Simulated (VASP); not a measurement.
MgS: single point with HSE06

Crystal: MgS.

```
CELL_PARAMETERS angstrom
0.00000 2.74595 2.94150
2.74595 0.00000 2.94150
2.74595 2.74595 0.00000
ATOMIC_POSITIONS crystal
Mg 0.00000 0.00000 0.00000
S 0.25000 0.25000 0.25000
```

This cell differs from its parent crystal: epitaxial xy strain -3.0%.

```json
{
  "Program": "VASP 6.6.1",
  "Task": "single point",
  "Functional": "HSE06",
  "Potentials or basis": "VASP PAW PBE potentials, release 64 (Mg, S)",
  "Cutoff": "520 eV",
  "k mesh": "6 × 6 × 6",
  "Occupations": "gaussian, width 0.01 eV",
  "Spin": "no spin polarisation",
  "Dipole correction": "no",
  "Grid for exact exchange (PRECFOCK)": "Normal",
  "Further INCAR settings": "ALGO = Normal; EDIFF = 1e-06; NBANDS = 11",
  "Share of exact exchange": "0.25",
  "Screening parameter": "0.2079 1/Å"
}
```

- Pressure: 1.1 GPa
- Band gap on the k mesh: 4.53 eV

Stress tensor (GPa, compression positive):
```
 1.76  0.00  0.00
 0.00  1.76  0.00
 0.00  0.00 -0.14
```

Levels at points of the mesh, in eV from the valence-band top:
```tsv
k point	band 1	band 2	band 3	band 4	band 5	band 6	band 7	band 8	band 9
(0.00, 0.00, 0.00)	-12.58	-0.22	0.00	0.00	4.53	9.14	9.22	9.22	11.49
(0.50, 0.00, 0.00)	-11.79	-3.55	-0.64	-0.24	6.15	8.55	9.15	9.91	14.26
(0.50, 0.50, 0.00)	-11.63	-3.42	-0.99	-0.99	4.90	7.04	12.20	14.07	14.07
(0.50, 0.00, 0.50)	-11.49	-3.09	-1.37	-1.32	4.71	6.54	13.00	13.01	14.42
```

It took 32 min on 1 thread of AMD EPYC 7R43 64-Core Processor (Zen 3), on a shared host, peak memory 0.26 GiB.

Caveat: the cell differs from its parent crystal (epitaxial xy strain -3.0%); the structure was generated, so it needn't be the stable form of MgS; the PAW data sets were made with another functional, which shifts forces and pressure a little. A k mesh can miss the band edges.
